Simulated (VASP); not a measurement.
# W18S37 (a cell with a defect) in VASP: single point with PBE

Aim: the single point of W18S37 (a cell with a defect) with PBE.

All numbers are computed with VASP 6.6.1; they aren't measurements. Logs are shortened: lines on timing, memory, paths and dates and some standing lists are left out, and cuts for length are marked.

## (1) The cell of the first run

The cell holds a defect, 55 atoms: a = 9.381 Å, b = 9.381 Å, c = 12.165 Å, α = 90.00°, β = 90.00°, γ = 120.00°.

## (2) Single point, PBE

Contents of INCAR:

```
SYSTEM = W18S37
PREC     = Accurate       ! precision mode
ENCUT    = 400            ! plane-wave cutoff, eV
EDIFF    = 1E-6           ! SCF threshold, eV
ISMEAR   = 0              ! smearing method
SIGMA    = 0.01           ! smearing width, eV
LREAL    = Auto         
LASPH    = .True.         ! aspherical terms in the spheres
NELM     = 120            ! most SCF steps
ALGO     = Normal         ! electronic algorithm
ISIF     = 2              ! what is computed and relaxed
LWAVE    = .False.        ! write WAVECAR
LCHARG   = .True.         ! write CHGCAR
GGA      = PE             ! functional
LELF     = .True.         ! ELF
LVHAR    = .True.       
NBANDS   = 270            ! bands
GGA_COMPAT= .False.
```

Contents of KPOINTS:

```
Automatic mesh
0
Gamma
  1 1 1
  0.25 0.25 0.25
```

Contents of POSCAR:

```
W18S37
1.0
    9.3812494643     -0.0000000850      0.0000000000
   -4.6906246585      8.1244003979      0.0000000000
    0.0000000000      0.0000000000     12.1647637133
W S
18 37
Direct
    0.0957779351      0.2122892027      0.2435416550
    0.2353307803      0.1210326013      0.7562328926
    0.0960291072      0.5502070677      0.2433865143
    0.2231528109      0.4465751802      0.7523258214
    0.0990216378      0.8828565414      0.2476793898
    0.2330116336      0.7833540016      0.7565096390
    0.4318074698      0.2157842491      0.2476976104
    0.5642089467      0.1156346913      0.7579234110
    0.4301152945      0.5481172952      0.2465912762
    0.5772847245      0.4525292119      0.7546206269
    0.4313500904      0.8821445646      0.2475126500
    0.5772813467      0.7928889986      0.7546677614
    0.7651225541      0.2156861027      0.2470136623
    0.8998346409      0.1175647844      0.7649683672
    0.7646201339      0.5491468403      0.2475624450
    0.8983232040      0.4488618721      0.7647391874
    0.7643018062      0.8817662376      0.2475077126
    0.9009828379      0.7843625470      0.7591369307
    0.1102587731      0.2170042761      0.6291208256
    0.2109365306      0.1044273431      0.1159617278
    0.1263561612      0.2310824489      0.8890632937
    0.2083534802      0.1058569356      0.3777939795
    0.1070496958      0.5600808269      0.6295052588
    0.2085633528      0.4382672893      0.1141788610
    0.1261483883      0.5631099110      0.8893965609
    0.1987680652      0.4330431050      0.3679780573
    0.1229396607      0.8958556277      0.6268508172
    0.2104669181      0.7748024746      0.1157238855
    0.1256330084      0.8975289119      0.8866791094
    0.2081772905      0.7702126239      0.3777979697
    0.4576470109      0.2291358037      0.6251386465
    0.5423197303      0.1050780559      0.1173887662
    0.4562289373      0.2299193992      0.8872700095
    0.5429385854      0.1051689730      0.3782802022
    0.3356821238      0.5061393299      0.5608769636
    0.5422305170      0.4387460305      0.1169061392
    0.4548200124      0.5605866238      0.8753803990
    0.5415975846      0.4379201696      0.3777684313
    0.4553067537      0.8935218311      0.6255702127
    0.5417947658      0.7713407006      0.1168033529
    0.4545968154      0.8914908605      0.8871332833
    0.5409779319      0.7709671429      0.3776475811
    0.7894060105      0.2269631587      0.6317366089
    0.8728336959      0.1027553360      0.1156701973
    0.7827290438      0.2235952245      0.8933770520
    0.8756529857      0.1045419975      0.3772555103
    0.8049581560      0.5601891188      0.6285921401
    0.8728924290      0.4379936468      0.1155456419
    0.7885548350      0.5626819278      0.8918667447
    0.8762038870      0.4387496259      0.3773186124
    0.8040366306      0.9103988437      0.6282905080
    0.8761696185      0.7720101021      0.1176800462
    0.7889231962      0.8930921407      0.8911041079
    0.8760193884      0.7719420014      0.3784887969
    0.5667963488      0.6169814545      0.6052183428
```

Potentials or basis: VASP PAW PBE potentials, release 64 (W_sv, S).

On the command line:

```
$ cat potpaw_PBE.64/W_sv/POTCAR potpaw_PBE.64/S/POTCAR > POTCAR
$ mpirun -np 1 vasp_std > vasp.out
```

OUTCAR:

```text
SYSTEM = W18S37
   PREC = Accurate
   ENCUT = 400
   EDIFF = 1E-6
   ISMEAR = 0
   LREAL = Auto
   LASPH = .True.
   NELM = 120
   ISIF = 2
   GGA = PE

 ion  position               nearest neighbor table
   1  0.096  0.212  0.244-  26 2.35  20 2.39  44 2.39  22 2.42  46 2.42  24 2.42  17 3.11   5 3.11
                            13 3.12   7 3.14   9 3.14   3 3.17
   2  0.235  0.121  0.756-  19 2.37  33 2.40  21 2.40  31 2.41  29 2.41  27 2.41   8 3.11   4 3.11
                            14 3.13  18 3.15   6 3.16  10 3.16
   3  0.096  0.550  0.243-  26 2.34  48 2.39  28 2.40  24 2.41  50 2.42  30 2.42  15 3.10   5 3.11
                            13 3.12  11 3.13   9 3.14   1 3.17
   4  0.223  0.447  0.752-  23 2.39  19 2.39  37 2.40  25 2.41  21 2.42  35 2.50  16 3.06  14 3.06
                             2 3.11   6 3.11  12 3.29  10 3.29
   5  0.099  0.883  0.248-  30 2.40  28 2.40  52 2.40  22 2.41  20 2.41  54 2.41   1 3.11   3 3.11
                            11 3.12   7 3.12  15 3.13  17 3.13
   6  0.233  0.783  0.757-  23 2.39  29 2.40  27 2.40  41 2.40  39 2.41  25 2.41   8 3.11   4 3.11
                            18 3.12  16 3.14   2 3.16  12 3.19
   7  0.432  0.216  0.248-  32 2.40  38 2.40  34 2.40  20 2.41  22 2.41  36 2.41   5 3.12  15 3.12
                             9 3.13  13 3.13  11 3.13   1 3.14
   8  0.564  0.116  0.758-  43 2.39  33 2.40  41 2.41  31 2.41  39 2.42  45 2.42  12 3.09  10 3.10
                             2 3.11   6 3.11  16 3.13  14 3.14
   9  0.430  0.548  0.247-  26 2.39  36 2.39  40 2.40  38 2.41  42 2.41  24 2.42   7 3.13  11 3.13
[... 20 lines left out ...]
  20  0.211  0.104  0.116-   1 2.39   7 2.41   5 2.41
  21  0.126  0.231  0.889-  14 2.38   2 2.40   4 2.42
  22  0.208  0.106  0.378-   5 2.41   7 2.41   1 2.42
  23  0.107  0.560  0.630-  16 2.36   6 2.39   4 2.39  35 2.58
  24  0.209  0.438  0.114-   3 2.41   9 2.42   1 2.42
  25  0.126  0.563  0.889-  16 2.39   4 2.41   6 2.41
  26  0.199  0.433  0.368-   3 2.34   1 2.35   9 2.39  35 2.60
  27  0.123  0.896  0.627-   6 2.40   2 2.41  18 2.42
  28  0.210  0.775  0.116-   3 2.40   5 2.40  11 2.41
  29  0.126  0.898  0.887-  18 2.40   6 2.40   2 2.41
  30  0.208  0.770  0.378-   5 2.40  11 2.41   3 2.42
  31  0.458  0.229  0.625-  10 2.40   2 2.41   8 2.41
  32  0.542  0.105  0.117-   7 2.40  13 2.40  11 2.41
  33  0.456  0.230  0.887-   8 2.40   2 2.40  10 2.43
  34  0.543  0.105  0.378-   7 2.40  13 2.41  11 2.41
  35  0.336  0.506  0.561-  55 1.95   4 2.50  23 2.58  26 2.60  19 2.60
  36  0.542  0.439  0.117-   9 2.39  15 2.41   7 2.41
  37  0.455  0.561  0.875-  10 2.38  12 2.39   4 2.40
  38  0.542  0.438  0.378-   7 2.40   9 2.41  15 2.41
  39  0.455  0.894  0.626-  12 2.40   6 2.41   8 2.42
  40  0.542  0.771  0.117-  11 2.40   9 2.40  17 2.41
  41  0.455  0.891  0.887-   6 2.40   8 2.41  12 2.42
  42  0.541  0.771  0.378-  11 2.39  17 2.41   9 2.41
  43  0.789  0.227  0.632-   8 2.39  14 2.41  16 2.42
  44  0.873  0.103  0.116-   1 2.39  13 2.40  17 2.41
  45  0.783  0.224  0.893-  14 2.39  16 2.41   8 2.42
  46  0.876  0.105  0.377-  13 2.40  17 2.40   1 2.42
  47  0.805  0.560  0.629-  16 2.35  10 2.40  18 2.42  55 2.56
  48  0.873  0.438  0.116-   3 2.39  15 2.40  13 2.41
  49  0.789  0.563  0.892-  16 2.39  10 2.39  18 2.42
  50  0.876  0.439  0.377-  15 2.40  13 2.41   3 2.42
  51  0.804  0.910  0.628-  14 2.37  12 2.40  18 2.42  55 2.55
  52  0.876  0.772  0.118-  17 2.40  15 2.40   5 2.40
  53  0.789  0.893  0.891-  14 2.38  12 2.39  18 2.41
  54  0.876  0.772  0.378-  17 2.40  15 2.41   5 2.41
  55  0.567  0.617  0.605-  35 1.95  10 2.42  12 2.42  51 2.55  47 2.56

  LATTYP: Found a hexagonal cell.
 ALAT       =     9.3812494643
 C/A-ratio  =     1.2967103966

  Lattice vectors:

 A1 = (   9.3812494643,  -0.0000000850,   0.0000000000)
 A2 = (  -4.6906246585,   8.1244003979,   0.0000000000)
 A3 = (   0.0000000000,   0.0000000000,  12.1647637133)

Analysis of symmetry for initial positions (statically):
=====================================================================
 Subroutine PRICEL returns:
 Original cell was already a primitive cell.

 Routine SETGRP: Setting up the symmetry group for a
 hexagonal supercell.

 Subroutine GETGRP returns: Found  1 space group operations
 (whereof  1 operations were pure point group operations)
 out of a pool of 24 trial point group operations.

The static configuration has the point symmetry C_1 .
[... 162 lines left out ...]

  Length of vectors
     0.123086007  0.123086007  0.082204638

  Shift w.r.t. Gamma in fractional coordinates (k-lattice)
     0.250000000  0.250000000  0.250000000

 Subroutine IBZKPT returns following result:
 ===========================================

 Found      6 irreducible k-points:

 Following reciprocal coordinates:
            Coordinates               Weight
  0.250000  0.250000  0.250000      2.000000
 -0.250000  0.500000  0.250000      2.000000
  0.500000  0.250000  0.250000      2.000000
 -0.250000 -0.250000  0.250000      2.000000
  0.250000  0.500000  0.250000      2.000000
  0.500000 -0.250000  0.250000      2.000000
   k-points           NKPTS =      6   k-points in BZ     NKDIM =      6   number of bands    NBANDS=    270
   number of dos      NEDOS =    301   number of ions     NIONS =     55
   total plane-waves  NPLWV = 327680
   dimension x,y,z NGX =    64 NGY =   64 NGZ =   80
   dimension x,y,z NGXF=   128 NGYF=  128 NGZF=  160
   ions per type =              18  37
   NGX,Y,Z   is equivalent  to a cutoff of  11.34, 11.34, 10.93 a.u.
   NGXF,Y,Z  is equivalent  to a cutoff of  22.68, 22.68, 21.87 a.u.
 SYSTEM =  W18S37
   PREC   = accura    normal or accurate (medium, high low for compatibility)
   ISTART =      0    job   : 0-new  1-cont  2-samecut
   ICHARG =      2    charge: 1-file 2-atom 10-const
   ISPIN  =      1    spin polarized calculation?
   LNONCOLLINEAR =      F non collinear calculations
   LSORBIT =      F    spin-orbit coupling
   LASPH  =      T    aspherical Exc in radial PAW
   ENCUT  =  400.0 eV  29.40 Ry    5.42 a.u.  15.30 15.30 19.84*2*pi/ulx,y,z
   NELM   =    120;   NELMIN=  2; NELMDL= -5     # of ELM steps
   EDIFF  = 0.1E-05   stopping-criterion for ELM
   LREAL  =      T    real-space projection
   EDIFFG = 0.1E-04   stopping-criterion for IOM
   NSW    =      0    number of steps for IOM
   IBRION =     -1    ionic relax: 0-MD 1-quasi-New 2-CG
   NFREE  =      0    steps in history (QN), initial steepest desc. (CG)
   ISIF   =      2    stress and relaxation
   ISYM   =      2    0-nonsym 1-usesym 2-fastsym
   POTIM  = 0.5000    time-step for ionic-motion
   TEBEG  =    0.0;   TEEND  =   0.0 temperature during run
   PSTRESS=    0.0 pullay stress
   NELECT =     474.0000    total number of electrons
   NUPDOWN=      -1.0000    fix difference up-down
   EMIN   =  10.00;   EMAX   =-10.00  energy-range for DOS
   EFERMI =   0.00;   METHOD = LEGACY
   ISMEAR =     0;   SIGMA  =   0.01  broadening in eV -4-tet -1-fermi 0-gaus
   EFERMI_NEDOS =   21; number of points for ismear=-14 and -15
   IALGO  =     38    algorithm
   IMIX   =      4    mixing-type and parameters
     AMIX     =   0.40;   BMIX     =  1.00
     AMIX_MAG =   1.60;   BMIX_MAG =  1.00
  volume/ion in A,a.u.               =      16.86       113.76
  Fermi-wavevector in a.u.,A,eV,Ry     =   1.309028  2.473705 23.314334  1.713555
  Thomas-Fermi vector in A             =   2.439655
   LORBIT       =      0    0 simple, 1 ext, 2 COOP (PROOUT), +10 PAW based schemes
   GGA     = PE    functional components
   LHFCALC =     F    Hartree Fock is set to
   AEXX    =    0.0000 exact exchange contribution
   IVDW    =     0    specifies the selected vdW correction
   LEPSILON=     F    determine dielectric tensor
   LRPA    =     F    only Hartree local field effects (RPA)
 non-spin polarized calculation
 Gauss-broadening in eV      SIGMA  =   0.01
  energy-cutoff  :      400.00
  volume of cell :      927.16
 maximum number of plane-waves:     16845
 NGX is ok and might be reduce to    64

 number of electron     473.9999983 magnetization

 Free energy of the ion-electron system (eV)
  ---------------------------------------------------
  ext. energy  EPLUGINS =         0.00000000
  ---------------------------------------------------
  free energy    TOTEN  =      -423.87440690 eV

  energy without entropy =     -423.87440690  energy(sigma->0) =     -423.87440690

 E-fermi :   7.9727     XC(G=0): -11.2572

 val. band max:        7.8902032651   @ k =  -0.2500   0.5000   0.2500
 cond. band min:       9.1664454565   @ k =   0.5000  -0.2500   0.2500
 fundamental gap:      1.2762421915
 Fermi energy:         7.9727477603

 k-point     1 :       0.2500    0.2500    0.2500
  band No.  band energies     occupation
      1     -66.5287      2.00000
      2     -66.5186      2.00000
      3     -66.5129      2.00000
      4     -66.5084      2.00000
      5     -66.5063      2.00000
      6     -66.4976      2.00000
[... 1501 lines left out ...]
    248      10.0127      0.00000
    249      10.0296      0.00000
 [bands above 249 left out]

------------------------ aborting loop because EDIFF is reached ----------------------------------------

  FORCE on cell =-STRESS in cart. coord.  units (eV):
  Direction    XX          YY          ZZ          XY          YZ          ZX
  --------------------------------------------------------------------------------------
  -------------------------------------------------------------------------------------
  Total       54.4887036     47.5990501     36.6876447      3.8518510      3.0823303      4.6135538
  in kB       94.1589005     82.2532732     63.3978800      6.6561697      5.3264037      7.9724260
  external PRESSURE =      79.9366846 kB  Pullay stress =       0.0000000 kB

 VOLUME and BASIS-vectors are now :
 -----------------------------------------------------------------------------
  energy-cutoff  :      400.00
  volume of cell :      927.16
      direct lattice vectors                 reciprocal lattice vectors
     9.381249464 -0.000000085  0.000000000     0.106595610  0.061543003  0.000000000
    -4.690624658  8.124400398  0.000000000     0.000000001  0.123086007  0.000000000
     0.000000000  0.000000000 12.164763713     0.000000000  0.000000000  0.082204638

 POSITION                                       TOTAL-FORCE (eV/Angst)
 -----------------------------------------------------------------------------------
     -0.09725      1.72472      2.96263        -0.115024      0.068562     -0.002147
      1.63998      0.98332      9.19939         0.072417     -0.200560      0.000768
     -1.67994      4.47010      2.96074        -0.149343      0.057259     -0.001338
     -0.00126      3.62816      9.15187         0.134213     -0.025216     -0.050235
     -3.21220      7.17268      3.01296        -0.121407      0.082910      0.013170
     -1.48848      6.36428      9.20276         0.249824     -0.184745     -0.016509
[... 47 lines left out ...]
      4.59727      6.27157      4.60423         0.066842     -0.033241     -0.012551
      2.42323      5.01260      7.36234        -0.195520     -0.107378     -0.049136
 -----------------------------------------------------------------------------------
    total drift:                               -0.000551     -0.004018      0.006734

  FREE ENERGIE OF THE ION-ELECTRON SYSTEM (eV)
  ---------------------------------------------------
  free  energy   TOTEN  =      -423.8744068998 eV

  energy  without entropy=     -423.8744068998  energy(sigma->0) =     -423.87440690
```

Wall time 46 min (1 thread of Intel Xeon Platinum 8175M at 2.50GHz (Skylake/Cascade Lake), shared host); peak memory 1 GiB.

What came out:

* Free energy: -423.8744 eV
* Pressure: 8.0 GPa
* Largest force: 0.311 eV/Å
* Band gap on the k mesh: 1.28 eV

Forces in eV/Å, atoms in the order of the input:
```
W   -0.115  0.069 -0.002
W    0.072 -0.201  0.001
W   -0.149  0.057 -0.001
W    0.134 -0.025 -0.050
W   -0.121  0.083  0.013
W    0.250 -0.185 -0.017
W   -0.151  0.079 -0.015
W    0.105 -0.066  0.001
W   -0.154  0.090  0.008
W    0.146 -0.113 -0.042
W   -0.141  0.102  0.014
W    0.069 -0.117  0.002
W   -0.161  0.082  0.011
W    0.101 -0.085 -0.241
W   -0.131  0.071  0.011
W    0.162 -0.059  0.118
W   -0.121  0.056  0.003
W    0.179  0.056  0.032
S   -0.168 -0.061  0.009
S    0.062 -0.058 -0.014
S    0.031  0.061  0.064
S    0.059 -0.028  0.002
S   -0.037  0.065  0.009
S    0.065 -0.049 -0.002
S   -0.103  0.021 -0.029
S    0.066 -0.021  0.002
S   -0.064  0.058 -0.008
S    0.083 -0.061  0.000
S   -0.056  0.037  0.018
S    0.065 -0.035 -0.003
S   -0.082  0.045  0.010
S    0.064 -0.045 -0.002
S   -0.075  0.032 -0.003
S    0.067 -0.037  0.001
S    0.178  0.056  0.119
S    0.071 -0.062 -0.003
S   -0.095  0.086  0.008
S    0.049 -0.040  0.003
S   -0.039  0.083 -0.012
S    0.082 -0.057  0.005
S   -0.068  0.096 -0.006
S    0.087 -0.013 -0.009
S   -0.091  0.069 -0.018
S    0.060 -0.041 -0.021
S   -0.095  0.095  0.010
S    0.069 -0.006  0.017
S   -0.152  0.033 -0.034
S    0.074 -0.056  0.006
S   -0.048  0.030 -0.045
S    0.057 -0.041 -0.012
S    0.015  0.144  0.068
S    0.054 -0.035 -0.001
S   -0.033 -0.015  0.087
S    0.067 -0.033 -0.013
S   -0.196 -0.107 -0.049
```

Stress tensor (GPa, compression positive):
```
9.42 0.67 0.80
0.67 8.23 0.53
0.80 0.53 6.34
```

Levels at points of the mesh, in eV from the valence-band top:
```
           k point  band 235  band 236  band 237  band 238  band 239  band 240
(0.25, 0.25, 0.25)     -0.58     -0.42     -0.03      1.28      1.42      1.45
```

Caveat: spin-orbit coupling is left out, which moves the levels of the heavy elements.
